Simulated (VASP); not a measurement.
# MoSe2 in VASP: a series of runs

The runs below take MoSe2 through single point, with PBE+D3(BJ).

Everything below comes from runs of VASP 6.6.1. Logs are shortened: lines on timing, memory, paths and dates and some standing lists are left out, and cuts for length are marked.

## (1) The cell of the first run

The cell holds a slab with vacuum, 3 atoms: a = 3.238 Å, b = 3.238 Å, c = 32.683 Å, α = 90.00°, β = 90.00°, γ = 120.00°.

## (2) Single point, PBE+D3(BJ)

The input, INCAR:

```
ALGO = Normal
DIPOL = 0.5 0.5 0.500
EDIFF = 1E-6
ENCUT = 400
GGA = PE
GGA_COMPAT = False
IDIPOL = 3
ISIF = 2
ISMEAR = 0
IVDW = 12
LASPH = True
LCHARG = True
LDIPOL = True
LELF = True
LREAL = False
LVACPOTAV = True
LVHAR = True
LWAVE = False
NBANDS = 20
NELM = 120
NELMDL = -8
PREC = Accurate
SIGMA = 0.02
```

The input, KPOINTS:

```
k-points
0
Gamma
  9 9 1
```

The input, POSCAR:

```
MoSe2
1.0
    3.2380000000      0.0000000000      0.0000000000
   -1.6190000000      2.8041902575      0.0000000000
    0.0000000000      0.0000000000     32.6832869434
Se Mo
2 1
Direct
    0.3333333333      0.6666666667      0.4460772329
    0.3333333333      0.6666666667      0.5538999254
    0.0000000000      0.0000000000      0.4999876001
```

Potentials or basis: VASP PAW PBE potentials, release 64 (Se, Mo_sv).

Run with:

```console
$ cat potpaw_PBE.64/Se/POTCAR potpaw_PBE.64/Mo_sv/POTCAR > POTCAR
$ mpirun -np 1 vasp_std > vasp.out
```

OUTCAR:

```text
EDIFF = 1E-6
   ENCUT = 400
   GGA = PE
   ISIF = 2
   ISMEAR = 0
   IVDW = 12
   LASPH = True
   LREAL = False
   NELM = 120
   NELMDL = -8
   PREC = Accurate
 IVDW          = 12

 ion  position               nearest neighbor table
   1  0.333  0.667  0.446-   3 2.57   3 2.57   3 2.57
   2  0.333  0.667  0.554-   3 2.57   3 2.57   3 2.57
   3  0.000  0.000  0.500-   1 2.57   1 2.57   1 2.57   2 2.57   2 2.57   2 2.57

  LATTYP: Found a hexagonal cell.
 ALAT       =     3.2380000000
 C/A-ratio  =    10.0936648991

  Lattice vectors:

 A1 = (   3.2380000000,   0.0000000000,   0.0000000000)
 A2 = (  -1.6190000000,   2.8041902575,   0.0000000000)
 A3 = (   0.0000000000,   0.0000000000,  32.6832869434)

Analysis of symmetry for initial positions (statically):
=====================================================================
 Subroutine PRICEL returns:
 Original cell was already a primitive cell.

 Routine SETGRP: Setting up the symmetry group for a
 hexagonal supercell.

 Subroutine GETGRP returns: Found 12 space group operations
 (whereof  6 operations were pure point group operations)
 out of a pool of 24 trial point group operations.

The static configuration has the point symmetry C_3v.
 The point group associated with its full space group is D_3h.

Analysis of symmetry for dynamics (positions and initial velocities):
=====================================================================
 Subroutine PRICEL returns:
 Original cell was already a primitive cell.

 Routine SETGRP: Setting up the symmetry group for a
 hexagonal supercell.

 Subroutine GETGRP returns: Found 12 space group operations
 (whereof  6 operations were pure point group operations)
 out of a pool of 24 trial point group operations.

The dynamic configuration has the point symmetry C_3v.
 The point group associated with its full space group is D_3h.

 Subroutine INISYM returns: Found 12 space group operations
 (whereof  6 operations are pure point group operations),
 and found     1 'primitive' translations

----------------------------------------------------------------------------------------

                                     Primitive cell

  volume of cell :     296.7632

  direct lattice vectors                    reciprocal lattice vectors
     3.238000000  0.000000000  0.000000000     0.308832613  0.178304592  0.000000000
    -1.619000000  2.804190258  0.000000000     0.000000000  0.356609184  0.000000000
[... 80 lines left out ...]
   ISIF   =      2    stress and relaxation
   ISYM   =      2    0-nonsym 1-usesym 2-fastsym
   POTIM  = 0.5000    time-step for ionic-motion
   TEBEG  =    0.0;   TEEND  =   0.0 temperature during run
   PSTRESS=    0.0 pullay stress
   NELECT =      26.0000    total number of electrons
   NUPDOWN=      -1.0000    fix difference up-down
   EMIN   =  10.00;   EMAX   =-10.00  energy-range for DOS
   EFERMI =   0.00;   METHOD = LEGACY
   ISMEAR =     0;   SIGMA  =   0.02  broadening in eV -4-tet -1-fermi 0-gaus
   EFERMI_NEDOS =   21; number of points for ismear=-14 and -15
   IALGO  =     38    algorithm
   IMIX   =      4    mixing-type and parameters
     AMIX     =   0.40;   BMIX     =  1.00
     AMIX_MAG =   1.60;   BMIX_MAG =  1.00
  volume/ion in A,a.u.               =      98.92       667.55
  Fermi-wavevector in a.u.,A,eV,Ry     =   0.727103  1.374025  7.193111  0.528679
  Thomas-Fermi vector in A             =   1.818243
   LORBIT       =      0    0 simple, 1 ext, 2 COOP (PROOUT), +10 PAW based schemes
   GGA     = PE    functional components
   LHFCALC =     F    Hartree Fock is set to
   AEXX    =    0.0000 exact exchange contribution
   IVDW    =    12    specifies the selected vdW correction
   LEPSILON=     F    determine dielectric tensor
   LRPA    =     F    only Hartree local field effects (RPA)
 non-spin polarized calculation
 Gauss-broadening in eV      SIGMA  =   0.02
  energy-cutoff  :      400.00
  volume of cell :      296.76
 maximum number of plane-waves:      5420
 NGX is ok and might be reduce to    24
   NGX = 11   NGY = 11   NGZ =107

 dipolmoment           0.000000      0.000000      0.000000 electrons x Angstroem

 number of electron      26.0000005 magnetization

 dipolmoment           0.000000      0.000000     -0.000453 electrons x Angstroem

 Free energy of the ion-electron system (eV)
  ---------------------------------------------------
  ext. energy  EPLUGINS =         0.00000000
  ---------------------------------------------------
  free energy    TOTEN  =       -19.87615271 eV

  energy without entropy =      -19.87615271  energy(sigma->0) =      -19.87615271

 E-fermi :  -2.7216     XC(G=0):  -2.5344

 val. band max:       -2.8278182440   @ k =   0.3333   0.3333   0.0000
 cond. band min:      -1.4863235669   @ k =   0.2222   0.1111   0.0000
 fundamental gap:      1.3414946771
 Fermi energy:        -2.7215692639

 k-point     1 :       0.0000    0.0000    0.0000
  band No.  band energies     occupation
      1     -63.6865      2.00000
      2     -37.8671      2.00000
      3     -37.6082      2.00000
      4     -37.6082      2.00000
      5     -17.1227      2.00000
      6     -16.3107      2.00000
[... 265 lines left out ...]
     19       3.8177      0.00000
     20       5.9214      0.00000

------------------------ aborting loop because EDIFF is reached ----------------------------------------

 vacuum level on the upper side and lower side of the slab       (xc-potential included)        -0.146        -0.140

 Edisp (eV)   -1.05035

 E8    (eV) :    -0.4821

  FORCE on cell =-STRESS in cart. coord.  units (eV):
  Direction    XX          YY          ZZ          XY          YZ          ZX
  --------------------------------------------------------------------------------------
  -------------------------------------------------------------------------------------
  Total      -0.15872    -0.15872    -3.75949     0.00000     0.00000     0.00000
  in kB      -0.85689    -0.85689   -20.29686     0.00000     0.00000     0.00000
  external pressure =       -7.34 kB  Pullay stress =        0.00 kB

 VOLUME and BASIS-vectors are now :
 -----------------------------------------------------------------------------
  energy-cutoff  :      400.00
  volume of cell :      296.76
      direct lattice vectors                 reciprocal lattice vectors
     3.238000000  0.000000000  0.000000000     0.308832613  0.178304592  0.000000000
    -1.619000000  2.804190258  0.000000000     0.000000000  0.356609184  0.000000000
     0.000000000  0.000000000 32.683286943     0.000000000  0.000000000  0.030596678

 POSITION                                       TOTAL-FORCE (eV/Angst)
 -----------------------------------------------------------------------------------
     -0.00000      1.86946     14.57927        -0.000000     -0.000000      1.032113
     -0.00000      1.86946     18.10327        -0.000000     -0.000000     -1.032113
      0.00000      0.00000     16.34124         0.000000      0.000000     -0.000000
 -----------------------------------------------------------------------------------
    total drift:                                0.000000     -0.000000     -0.050186

  FREE ENERGIE OF THE ION-ELECTRON SYSTEM (eV)
  ---------------------------------------------------
  free  energy   TOTEN  =       -20.9264993114 eV

  energy  without entropy=      -20.9264993114  energy(sigma->0) =      -20.92649931

 vacuum level on the upper side and lower side of the slab         2.292         2.301
```

OSZICAR:

```text
N       E                     dE             d eps       ncg     rms          rms(c)
DAV:   1     0.133040895330E+03    0.13304E+03   -0.11587E+04   672   0.786E+02
DAV:   2    -0.945623151897E+01   -0.14250E+03   -0.13850E+03   708   0.187E+02
DAV:   3    -0.207778877566E+02   -0.11322E+02   -0.11261E+02   668   0.479E+01
[... 17 lines left out ...]
DAV:  21    -0.198761327981E+02   -0.49327E-04   -0.22359E-06   512   0.425E-03    0.131E-03
DAV:  22    -0.198761461842E+02   -0.13386E-04   -0.36413E-07   472   0.212E-03    0.737E-04
DAV:  23    -0.198761502321E+02   -0.40480E-05   -0.88900E-08   396   0.865E-04    0.456E-04
DAV:  24    -0.198761524399E+02   -0.22077E-05   -0.70073E-08   388   0.874E-04    0.118E-04
DAV:  25    -0.198761527144E+02   -0.27450E-06   -0.37829E-09   348   0.274E-04
   1 F= -.20926499E+02 E0= -.20926499E+02  d E =-.154274E-15
```

stdout:

```text
POSCAR found type information on POSCAR SeMo
 POSCAR found :  2 types and       3 ions
 scaLAPACK will be used
 LDA part: xc-table for (Slater+PW92), standard interpolation
 POSCAR, INCAR and KPOINTS ok, starting setup
 FFT: planning ... GRIDC
 FFT: planning ... GRID_SOFT
 FFT: planning ... GRID
 WAVECAR not read
 entering main loop
```

Wall time 62 s (1 thread of AMD EPYC 9R45 (Zen 5), shared host); peak memory 0.32 GiB.

What came out:

```yaml
Free_energy: -20.9265 eV
Largest_force: 1.032 eV/Å
Band_gap_on_the_k_mesh: 1.34 eV (least direct gap 1.77 eV)
Dispersion_energy_per_atom: -0.350 eV
Ionisation_potential_of_the_upper_face: 5.12 eV
```

Forces on the atoms (eV/Å):
```
Se   0.000  0.000  1.032
Se   0.000  0.000 -1.032
Mo   0.000  0.000  0.000
```

## (3) Single point, PBE+D3(BJ)

The input, INCAR:

```
SYSTEM = MoSe2
PREC     = Accurate       ! precision mode
ENCUT    = 400            ! plane-wave cutoff, eV
EDIFF    = 1E-6           ! SCF threshold, eV
ISMEAR   = 0              ! smearing method
SIGMA    = 0.02           ! smearing width, eV
LREAL    = .False.        ! projectors in reciprocal space
LASPH    = .True.         ! aspherical terms in the spheres
NELM     = 120            ! most SCF steps
ALGO     = Normal         ! electronic algorithm
ISIF     = 2              ! what is computed and relaxed
LWAVE    = .False.        ! write WAVECAR
LCHARG   = .False.        ! write CHGCAR
LDIPOL   = .True.       
IDIPOL   = 3            
DIPOL    = 0.5 0.5 0.500
GGA      = PE             ! functional
IVDW     = 12             ! dispersion correction
NBANDS   = 20             ! bands
GGA_COMPAT= .False.      
NELMDL   = -8
```

The input, KPOINTS:

```
regular mesh
0
Gamma
  9 9 1
  0 0 0
```

The input, POSCAR:

```
MoSe2
1.0
    3.2380000000      0.0000000000      0.0000000000
   -1.6190000000      2.8041902575      0.0000000000
    0.0000000000      0.0000000000     32.6832869434
Se Mo
2 1
Direct
    0.3333333333      0.6666666667      0.4505137511
    0.3333333333      0.6666666667      0.5494634071
    0.0000000000      0.0000000000      0.4999876807
```

Potentials or basis: VASP PAW PBE potentials, release 64 (Se, Mo_sv).

Run with:

```console
$ cat potpaw_PBE.64/Se/POTCAR potpaw_PBE.64/Mo_sv/POTCAR > POTCAR
$ mpirun -np 1 vasp_std > vasp.out
```

Wall time 59 s (1 thread of AMD EPYC 9R45 (Zen 5), shared host); peak memory 0.32 GiB.

Results (log left out):

| Item | Value |
| --- | --- |
| Free energy | -20.8958 eV |
| Largest force | 1.407 eV/Å |
| Band gap on the k mesh | 1.60 eV |
| Dispersion energy per atom | -0.362 eV |

Forces in eV/Å, atoms in the order of the input:
```
Se   0.000  0.000 -1.407
Se   0.000  0.000  1.407
Mo   0.000  0.000  0.000
```

Levels at points of the mesh, in eV from the valence-band top:
| k point | band 9 | band 10 | band 11 | band 12 | band 13 | band 14 | band 15 | band 16 | band 17 | band 18 |
| --- | --- | --- | --- | --- | --- | --- | --- | --- | --- | --- |
| (0.00, 0.00, 0.00) | -2.34 | -1.85 | -1.23 | -1.23 | -0.24 | 3.16 | 3.16 | 3.51 | 3.51 | 4.80 |

## (4) Single point, PBE+D3(BJ)

The input, INCAR:

```
ALGO = Normal ; DIPOL = 0.5 0.5 0.500
EDIFF = 1E-6 ; ENCUT = 400
GGA = PE ; GGA_COMPAT = F
IDIPOL = 3 ; ISIF = 2
ISMEAR = 0 ; IVDW = 12
LASPH = T ; LCHARG = F
LDIPOL = T ; LREAL = F
LWAVE = F ; NBANDS = 20
NELM = 120 ; NELMDL = -8
PREC = Accurate ; SIGMA = 0.02
```

The input, KPOINTS:

```
k-points
0
Gamma
  9 9 1
```

The input, POSCAR:

```
MoSe2
1.0
    3.2380000000      0.0000000000      0.0000000000
   -1.6190000000      2.8041902575      0.0000000000
    0.0000000000      0.0000000000     32.6832869434
Se Mo
2 1
Direct
    0.3333333333      0.6666666667      0.4487391438
    0.3333333333      0.6666666667      0.5512380144
    0.0000000000      0.0000000000      0.4999876484
```

Potentials or basis: VASP PAW PBE potentials, release 64 (Se, Mo_sv).

Run with:

```console
$ cat potpaw_PBE.64/Se/POTCAR potpaw_PBE.64/Mo_sv/POTCAR > POTCAR
$ mpirun -np 1 vasp_std > vasp.out
```

OUTCAR:

```text
EDIFF = 1E-6
   ENCUT = 400
   GGA = PE
   ISIF = 2
   ISMEAR = 0
   IVDW = 12
   LASPH = T
   LREAL = F
   NELM = 120
   NELMDL = -8
   PREC = Accurate
 IVDW          = 12

 ion  position               nearest neighbor table
   1  0.333  0.667  0.449-   3 2.51   3 2.51   3 2.51
   2  0.333  0.667  0.551-   3 2.51   3 2.51   3 2.51
   3  0.000  0.000  0.500-   1 2.51   1 2.51   1 2.51   2 2.51   2 2.51   2 2.51

  LATTYP: Found a hexagonal cell.
 ALAT       =     3.2380000000
 C/A-ratio  =    10.0936648991

[... 464 lines left out ...]

 E8    (eV) :    -0.4923

  FORCE on cell =-STRESS in cart. coord.  units (eV):
  Direction    XX          YY          ZZ          XY          YZ          ZX
  --------------------------------------------------------------------------------------
  -------------------------------------------------------------------------------------
  Total       1.44015     1.44015     0.92816     0.00000    -0.00000     0.00000
  in kB       7.77513     7.77513     5.01097     0.00000    -0.00000     0.00000
  external pressure =        6.85 kB  Pullay stress =        0.00 kB

 VOLUME and BASIS-vectors are now :
 -----------------------------------------------------------------------------
  energy-cutoff  :      400.00
  volume of cell :      296.76
      direct lattice vectors                 reciprocal lattice vectors
     3.238000000  0.000000000  0.000000000     0.308832613  0.178304592  0.000000000
    -1.619000000  2.804190258  0.000000000     0.000000000  0.356609184  0.000000000
     0.000000000  0.000000000 32.683286943     0.000000000  0.000000000  0.030596678

 POSITION                                       TOTAL-FORCE (eV/Angst)
 -----------------------------------------------------------------------------------
     -0.00000      1.86946     14.66627         0.000000     -0.000000     -0.314382
     -0.00000      1.86946     18.01627         0.000000      0.000000      0.314382
      0.00000      0.00000     16.34124        -0.000000      0.000000      0.000000
 -----------------------------------------------------------------------------------
    total drift:                                0.000000     -0.000000     -0.049074

  FREE ENERGIE OF THE ION-ELECTRON SYSTEM (eV)
  ---------------------------------------------------
  free  energy   TOTEN  =       -20.9938690029 eV

  energy  without entropy=      -20.9938690029  energy(sigma->0) =      -20.99386900

 vacuum level on the upper side and lower side of the slab         2.244         2.254
```

OSZICAR:

```text
N       E                     dE             d eps       ncg     rms          rms(c)
DAV:   1     0.135399252984E+03    0.13540E+03   -0.11625E+04   672   0.786E+02
DAV:   2    -0.934027211406E+01   -0.14474E+03   -0.14005E+03   696   0.188E+02
DAV:   3    -0.207400853483E+02   -0.11400E+02   -0.11337E+02   668   0.482E+01
[... 17 lines left out ...]
DAV:  21    -0.199225707520E+02   -0.32662E-04   -0.12998E-06   500   0.366E-03    0.163E-03
DAV:  22    -0.199225838236E+02   -0.13072E-04   -0.35089E-07   456   0.205E-03    0.576E-04
DAV:  23    -0.199225881234E+02   -0.42998E-05   -0.10702E-07   388   0.826E-04    0.436E-04
DAV:  24    -0.199225897868E+02   -0.16634E-05   -0.40622E-08   384   0.639E-04    0.122E-04
DAV:  25    -0.199225901425E+02   -0.35570E-06   -0.36453E-09   332   0.220E-04
   1 F= -.20993869E+02 E0= -.20993869E+02  d E =-.123836E-69
```

Wall time 63 s (1 thread of AMD EPYC 9R45 (Zen 5), shared host); peak memory 0.32 GiB.

Results:

```
Free energy                : -20.9939 eV
Largest force              : 0.314 eV/Å
Band gap on the k mesh     : 1.64 eV (least direct gap 1.68 eV)
Dispersion energy per atom : -0.357 eV
```

Forces in eV/Å, atoms in the order of the input:
```
Se   0.000  0.000 -0.314
Se   0.000  0.000  0.314
Mo   0.000  0.000  0.000
```

Levels at points of the mesh, in eV from the valence-band top:
| k point | band 10 | band 11 | band 12 | band 13 | band 14 | band 15 | band 16 | band 17 |
| --- | --- | --- | --- | --- | --- | --- | --- | --- |
| (0.00, 0.00, 0.00) | -2.06 | -1.06 | -1.06 | -0.47 | 3.06 | 3.06 | 3.30 | 3.30 |

## (5) Single point, PBE+D3(BJ)

The input, INCAR:

```
SYSTEM = MoSe2
ALGO = Normal ; DIPOL = 0.5 0.5 0.500
EDIFF = 1E-6 ; ENCUT = 400
GGA = PE ; GGA_COMPAT = .FALSE.
IDIPOL = 3 ; ISIF = 2
ISMEAR = 0 ; IVDW = 12
LASPH = .TRUE. ; LCHARG = .FALSE.
LDIPOL = .TRUE. ; LREAL = .FALSE.
LWAVE = .FALSE. ; NBANDS = 20
NELM = 120 ; NELMDL = -8
PREC = Accurate ; SIGMA = 0.02
```

The input, KPOINTS:

```
k-points
0
G
  9 9 1
  0 0 0
```

The input, POSCAR:

```
MoSe2
1.0
    3.2380000000      0.0000000000      0.0000000000
   -1.6190000000      2.8041902575      0.0000000000
    0.0000000000      0.0000000000     32.6832869434
Se Mo
2 1
Direct
    0.3333333333      0.6666666667      0.4469645365
    0.3333333333      0.6666666667      0.5530126218
    0.0000000000      0.0000000000      0.4999876162
```

Run with:

```console
$ cat potpaw_PBE.64/Se/POTCAR potpaw_PBE.64/Mo_sv/POTCAR > POTCAR
$ mpirun -np 1 vasp_std > vasp.out
```

It took 59 s on 1 thread of AMD EPYC 9R45 (Zen 5), shared host; peak memory 0.32 GiB.

It converged, with:

| Quantity | Value |
| --- | --- |
| Free energy | -20.9746 eV |
| Largest force | 0.620 eV/Å |
| Band gap on the k mesh | 1.44 eV (least direct gap 1.74 eV) |
| Dispersion energy per atom | -0.352 eV |

Forces in eV/Å, atoms in the order of the input:
```
Se   0.000  0.000  0.620
Se   0.000  0.000 -0.620
Mo   0.000  0.000  0.000
```

Levels at points of the mesh, in eV from the valence-band top:
```tsv
k point	band 11	band 12	band 13	band 14	band 15	band 16
(0.00, 0.00, 0.00)	-0.87	-0.87	-0.66	2.98	2.98	3.12
```

## (6) Summary

```csv
cell,gap on the mesh (eV),largest force (eV/Å)
"as given, atomic positions A",1.34,1.03
"as given, atomic positions B",1.60,1.41
"as given, atomic positions C",1.64,0.31
"as given, atomic positions D",1.44,0.62
```

Alike in all rows: task single point; level PBE+D3(BJ); potentials or basis VASP PAW PBE potentials, release 64 (Se, Mo_sv); no spin polarisation; k mesh 9 × 9 × 1; cutoff (eV) 400; smearing gaussian 0.02 eV.

Total energies depend on the potentials used, so only differences within one code and one set of settings carry meaning.
